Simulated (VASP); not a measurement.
# CdTe (F-43m) in VASP: relaxation of cell and atoms with PBE

Aim: the relaxation of cell and atoms of CdTe with PBE.

Everything below comes from runs of VASP 6.6.1. Logs are shortened: lines on timing, memory, paths and dates and some standing lists are left out, and cuts for length are marked.

## (1) The cell of the first run

The structure is cubic, space group F-43m (No. 216). The conventional cell has a = 6.619 Å, b = 6.619 Å, c = 6.619 Å, α = 90.00°, β = 90.00°, γ = 90.00°. Within 3.8 Å of Cd (site symmetry -43m) lie 4 Te at 2.87 Å. Within 3.8 Å of Te (site symmetry -43m) lie 4 Cd at 2.87 Å.

## (2) Relaxation of cell and atoms, PBE

Input file INCAR:

```
SYSTEM = CdTe
PREC = Accurate ; ENCUT = 500
EDIFF = 1E-7 ; ISMEAR = 0
SIGMA = 0.02 ; LREAL = .FALSE.
LASPH = .TRUE. ; NELM = 120
ALGO = Normal ; ISIF = 3
LWAVE = .FALSE. ; LCHARG = .FALSE.
GGA = PE ; IBRION = 2
NSW = 100 ; EDIFFG = -0.002
GGA_COMPAT = .FALSE. ; NELMIN = 4
```

Input file KPOINTS:

```
regular mesh
0
G
  10 10 10
  0 0 0
```

Input file POSCAR:

```
CdTe
1.0
    0.0000000000      3.3092551150      3.3092551150
    3.3092551150      0.0000000000      3.3092551150
    3.3092551150      3.3092551150      0.0000000000
Cd Te
1 1
Direct
    0.0000000000      0.0000000000      0.0000000000
    0.2500000000      0.2500000000      0.2500000000
```

Potentials or basis: VASP PAW PBE potentials, release 64 (Cd, Te).

Started as:

```bash
$ cat potpaw_PBE.64/Cd/POTCAR potpaw_PBE.64/Te/POTCAR > POTCAR
$ mpirun -np 1 vasp_std > vasp.out
```

OUTCAR:

```text
SYSTEM = CdTe
   PREC = Accurate
   ENCUT = 500
   EDIFF = 1E-7
   ISMEAR = 0
   LREAL = .FALSE.
   LASPH = .TRUE.
   NELM = 120
   ISIF = 3
   GGA = PE
   IBRION = 2
   NSW = 100
   EDIFFG = -0.002
   NELMIN = 4

 ion  position               nearest neighbor table
   1  0.000  0.000  0.000-   2 2.87   2 2.87   2 2.87   2 2.87
   2  0.250  0.250  0.250-   1 2.87   1 2.87   1 2.87   1 2.87

  LATTYP: Found a face centered cubic cell.
 ALAT       =     6.6185102300

  Lattice vectors:

 A1 = (   0.0000000000,   3.3092551150,   3.3092551150)
 A2 = (   3.3092551150,   0.0000000000,   3.3092551150)
 A3 = (   3.3092551150,   3.3092551150,   0.0000000000)

Analysis of symmetry for initial positions (statically):
=====================================================================
 Subroutine PRICEL returns:
 Original cell was already a primitive cell.

 Routine SETGRP: Setting up the symmetry group for a
 face centered cubic supercell.

 Subroutine GETGRP returns: Found 24 space group operations
 (whereof 24 operations were pure point group operations)
 out of a pool of 48 trial point group operations.

The static configuration has the point symmetry T_d .

Analysis of symmetry for dynamics (positions and initial velocities):
=====================================================================
 Subroutine PRICEL returns:
 Original cell was already a primitive cell.

 Routine SETGRP: Setting up the symmetry group for a
 face centered cubic supercell.

 Subroutine GETGRP returns: Found 24 space group operations
 (whereof 24 operations were pure point group operations)
 out of a pool of 48 trial point group operations.

The dynamic configuration has the point symmetry T_d .

 Subroutine INISYM returns: Found 24 space group operations
 (whereof 24 operations are pure point group operations),
 and found     1 'primitive' translations

----------------------------------------------------------------------------------------

                                     Primitive cell

  volume of cell :      72.4804

  direct lattice vectors                    reciprocal lattice vectors
     0.000000000  3.309255115  3.309255115    -0.151091404  0.151091404  0.151091404
     3.309255115  0.000000000  3.309255115     0.151091404 -0.151091404  0.151091404
     3.309255115  3.309255115  0.000000000     0.151091404  0.151091404 -0.151091404

  length of vectors
     4.679993465  4.679993465  4.679993465     0.261697988  0.261697988  0.261697988

  position of ions in fractional coordinates (direct lattice)
     0.000000000  0.000000000  0.000000000
     0.250000000  0.250000000  0.250000000

  ion indices of the primitive-cell ions
   primitive index   ion index
                 1           1
                 2           2

----------------------------------------------------------------------------------------

 KPOINTS: regular mesh

Automatic generation of k-mesh.
 Grid dimensions read from file:
 generate k-points for:   10   10   10

 Generating k-lattice:

  Cartesian coordinates                     Fractional coordinates (reciprocal lattice)
    -0.015109140  0.015109140  0.015109140     0.100000000  0.000000000  0.000000000
     0.015109140 -0.015109140  0.015109140     0.000000000  0.100000000  0.000000000
     0.015109140  0.015109140 -0.015109140     0.000000000  0.000000000  0.100000000

  Length of vectors
     0.026169799  0.026169799  0.026169799

  Shift w.r.t. Gamma in fractional coordinates (k-lattice)
     0.000000000  0.000000000  0.000000000

 Subroutine IBZKPT returns following result:
 ===========================================

 Found     47 irreducible k-points:

 Following reciprocal coordinates:
            Coordinates               Weight
  0.000000  0.000000  0.000000      1.000000
  0.100000  0.000000  0.000000      8.000000
  0.200000  0.000000  0.000000      8.000000
  0.300000  0.000000  0.000000      8.000000
  0.400000  0.000000  0.000000      8.000000
  0.500000  0.000000  0.000000      4.000000
[... 16 lines left out ...]
  0.300000  0.300000  0.000000      6.000000
  0.400000  0.300000  0.000000     24.000000
 [... further k-points ...]
   k-points           NKPTS =     47   k-points in BZ     NKDIM =     47   number of bands    NBANDS=     13
   number of dos      NEDOS =    301   number of ions     NIONS =      2
   total plane-waves  NPLWV =  46656
   dimension x,y,z NGX =    36 NGY =   36 NGZ =   36
   dimension x,y,z NGXF=    72 NGYF=   72 NGZF=   72
   ions per type =               1   1
   NGX,Y,Z   is equivalent  to a cutoff of  12.79, 12.79, 12.79 a.u.
   NGXF,Y,Z  is equivalent  to a cutoff of  25.58, 25.58, 25.58 a.u.
 SYSTEM =  CdTe
   PREC   = accura    normal or accurate (medium, high low for compatibility)
   ISTART =      0    job   : 0-new  1-cont  2-samecut
   ICHARG =      2    charge: 1-file 2-atom 10-const
   ISPIN  =      1    spin polarized calculation?
   LNONCOLLINEAR =      F non collinear calculations
   LSORBIT =      F    spin-orbit coupling
   LASPH  =      T    aspherical Exc in radial PAW
   ENCUT  =  500.0 eV  36.75 Ry    6.06 a.u.   8.53  8.53  8.53*2*pi/ulx,y,z
   NELM   =    120;   NELMIN=  4; NELMDL= -5     # of ELM steps
   EDIFF  = 0.1E-06   stopping-criterion for ELM
   LREAL  =      F    real-space projection
   EDIFFG = -.2E-02   stopping-criterion for IOM
   NSW    =    100    number of steps for IOM
   IBRION =      2    ionic relax: 0-MD 1-quasi-New 2-CG
   NFREE  =      1    steps in history (QN), initial steepest desc. (CG)
   ISIF   =      3    stress and relaxation
   ISYM   =      2    0-nonsym 1-usesym 2-fastsym
   POTIM  = 0.5000    time-step for ionic-motion
   TEBEG  =    0.0;   TEEND  =   0.0 temperature during run
   PSTRESS=    0.0 pullay stress
   NELECT =      18.0000    total number of electrons
   NUPDOWN=      -1.0000    fix difference up-down
   EMIN   =  10.00;   EMAX   =-10.00  energy-range for DOS
   EFERMI =   0.00;   METHOD = LEGACY
   ISMEAR =     0;   SIGMA  =   0.02  broadening in eV -4-tet -1-fermi 0-gaus
   EFERMI_NEDOS =   21; number of points for ismear=-14 and -15
   IALGO  =     38    algorithm
   IMIX   =      4    mixing-type and parameters
     AMIX     =   0.40;   BMIX     =  1.00
     AMIX_MAG =   1.60;   BMIX_MAG =  1.00
  volume/ion in A,a.u.               =      36.24       244.56
  Fermi-wavevector in a.u.,A,eV,Ry     =   1.029024  1.944573 14.407073  1.058890
  Thomas-Fermi vector in A             =   2.163050
   LORBIT       =      0    0 simple, 1 ext, 2 COOP (PROOUT), +10 PAW based schemes
   GGA     = PE    functional components
   LHFCALC =     F    Hartree Fock is set to
   AEXX    =    0.0000 exact exchange contribution
   IVDW    =     0    specifies the selected vdW correction
   LEPSILON=     F    determine dielectric tensor
   LRPA    =     F    only Hartree local field effects (RPA)
 conjugate gradient relaxation of ions
 non-spin polarized calculation
 Gauss-broadening in eV      SIGMA  =   0.02
  energy-cutoff  :      500.00
  volume of cell :       72.48
 maximum number of plane-waves:      1855
 NGX is ok and might be reduce to    36

--------------------------------------- Ionic step        1  -------------------------------------------

 number of electron      18.0000006 magnetization

 Free energy of the ion-electron system (eV)
  ---------------------------------------------------
  ext. energy  EPLUGINS =         0.00000000
  ---------------------------------------------------
  free energy    TOTEN  =        -4.81278415 eV

  energy without entropy =       -4.81278415  energy(sigma->0) =       -4.81278415

------------------------ aborting loop because EDIFF is reached ----------------------------------------

  FORCE on cell =-STRESS in cart. coord.  units (eV):
  Direction    XX          YY          ZZ          XY          YZ          ZX
  --------------------------------------------------------------------------------------
  -------------------------------------------------------------------------------------
  Total        0.0441326      0.0441326      0.0441326      0.0000000      0.0000000     -0.0000000
  in kB        0.9755485      0.9755485      0.9755485      0.0000000      0.0000000     -0.0000000
  external PRESSURE =       0.9755485 kB  Pullay stress =       0.0000000 kB
[... 57 lines left out ...]
  energy  without entropy=       -4.8128419916  energy(sigma->0) =       -4.81284199

--------------------------------------- Ionic step        3  -------------------------------------------

 number of electron      18.0000006 magnetization

 Free energy of the ion-electron system (eV)
  ---------------------------------------------------
  ext. energy  EPLUGINS =         0.00000000
  ---------------------------------------------------
  free energy    TOTEN  =        -4.81284377 eV

  energy without entropy =       -4.81284377  energy(sigma->0) =       -4.81284377

 E-fermi :   1.9173     XC(G=0):  -8.2964

 val. band max:        1.7726732178   @ k =   0.0000   0.0000   0.0000
 cond. band min:       2.3472110173   @ k =   0.0000   0.0000   0.0000
 fundamental gap:      0.5745377995
 Fermi energy:         1.9173155464

 k-point     1 :       0.0000    0.0000    0.0000
  band No.  band energies     occupation
      1      -9.0466      2.00000
      2      -6.3083      2.00000
      3      -6.3083      2.00000
      4      -6.3083      2.00000
      5      -6.0934      2.00000
      6      -6.0934      2.00000
      7       1.7727      2.00000
      8       1.7727      2.00000
      9       1.7727      2.00000
     10       2.3472      0.00000
     11       6.4135      0.00000
     12       6.4135      0.00000
     13       6.4135      0.00000
[... 353 lines left out ...]
 k-point    24 :       0.4000    0.3000    0.0000
  band No.  band energies     occupation
      1      -8.6889      2.00000
      2      -6.2137      2.00000
      3      -6.2076      2.00000
      4      -6.1517      2.00000
      5      -6.0744      2.00000
      6      -5.8586      2.00000
      7      -1.6775      2.00000
      8       0.2707      2.00000
      9       0.4300      2.00000
     10       4.6386      0.00000
     11       5.1213      0.00000
     12       8.3804      0.00000
     13       9.0473      0.00000

 [... further k-points ...]

------------------------ aborting loop because EDIFF is reached ----------------------------------------

  FORCE on cell =-STRESS in cart. coord.  units (eV):
  Direction    XX          YY          ZZ          XY          YZ          ZX
  --------------------------------------------------------------------------------------
  -------------------------------------------------------------------------------------
  Total        0.0006359      0.0006359      0.0006359     -0.0000000     -0.0000000      0.0000000
  in kB        0.0140184      0.0140184      0.0140184     -0.0000000     -0.0000000      0.0000000
  external PRESSURE =       0.0140184 kB  Pullay stress =       0.0000000 kB
[... 17 lines left out ...]
  FREE ENERGIE OF THE ION-ELECTRON SYSTEM (eV)
  ---------------------------------------------------
  free  energy   TOTEN  =        -4.8128437715 eV

  energy  without entropy=       -4.8128437715  energy(sigma->0) =       -4.81284377

 reached required accuracy - stopping structural energy minimisation
```

Wall time 65 s (1 thread of Intel Xeon (Emerald Rapids), shared host); peak memory 0.24 GiB.

What came out:

```
Free energy                           : -4.8128 eV
Relaxed volume                        : 36.34 Å³/atom
Relaxed cell                          : a = 4.684 Å, b = 4.684 Å, c = 4.684 Å, α = 60.00°, β = 60.00°, γ = 60.00°
Space group after relaxing (to 0.1 Å) : F-43m (No. 216)
Energy gained by relaxing             : 0.0 meV/atom
Ionic steps                           : 3
Pressure after relaxing               : 0.0 GPa
Band gap on the k mesh                : 0.57 eV
```

Final structure:
```
Cd Te
1.0
     0.00000    3.31230    3.31230
     3.31230    0.00000    3.31230
     3.31230    3.31230    0.00000
Cd Te
1 1
Direct
  0.00000 0.00000 0.00000
  0.25000 0.25000 0.25000
```

Levels at points of the mesh, in eV from the valence-band top:
```
           k point  band 6  band 7  band 8  band 9  band 10  band 11  band 12  band 13
(0.00, 0.00, 0.00)   -7.87    0.00    0.00    0.00     0.57     4.64     4.64     4.64
(0.50, 0.00, 0.00)   -7.56   -4.06   -0.68   -0.68     1.75     5.21     5.21     7.01
(0.50, 0.50, 0.00)   -7.45   -4.00   -1.65   -1.65     2.67     2.75     8.50     8.80
```

Caveat: semilocal functionals underestimate gaps, and a narrow one can read as zero; spin-orbit coupling is left out, which moves the levels of the heavy elements.
